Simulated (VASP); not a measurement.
A run of VASP 6.6.1 is set up as follows.

Contents of INCAR:

```
SYSTEM = CaSe
GGA = PE
ISMEAR = 0
SIGMA = 0.03
LWAVE = .FALSE.
LCHARG = .FALSE.
ISIF = 2
PREC = Accurate
LASPH = .TRUE.
LREAL = .FALSE.
ALGO = Normal
EDIFF = 1E-8
NELM = 120
GGA_COMPAT = .FALSE.
ENCUT = 660
EFERMI = MIDGAP
```

The input KPOINTS:

```
Automatic mesh
0
Gamma
  13 13 13
  0 0 0
```

The input POSCAR:

```
CaSe
1.0
    0.0000000000      2.9560000000      3.0003400000
    2.9560000000      0.0000000000      3.0003400000
    2.9560000000      2.9560000000      0.0000000000
Se Ca
1 1
Direct
    0.5000000000      0.5000000000      0.5000000000
    0.0067659000      0.0067659000     -0.0067659000
```

Potentials or basis: VASP PAW PBE potentials, release 64 (Se, Ca_sv).

Run with:

```sh
$ cat potpaw_PBE.64/Se/POTCAR potpaw_PBE.64/Ca_sv/POTCAR > POTCAR
$ mpirun -np 1 vasp_std > vasp.out
```

Task: What does it give for the pressure?

Result: 0.6 GPa.

Task: What does it give for the largest force?

Result: 0.102 eV/Å.

Task: Predict the band gap on the k mesh.

Result: 2.08 eV (least direct gap 2.96 eV).

Stress tensor (GPa, compression positive):
```
 1.05  0.00  0.00
 0.00  1.05  0.00
 0.00  0.00 -0.16
```

Caveat: the cell differs from its parent crystal (last atom moved by 0.04 Å along z, cell strained by +1.5% along z). A k mesh can miss the band edges.

The PBE single point behind this (2 atoms in its input) took 1.8 min of wall time on one MPI rank of AMD EPYC 9R45 (Zen 5). The host was shared with other jobs.
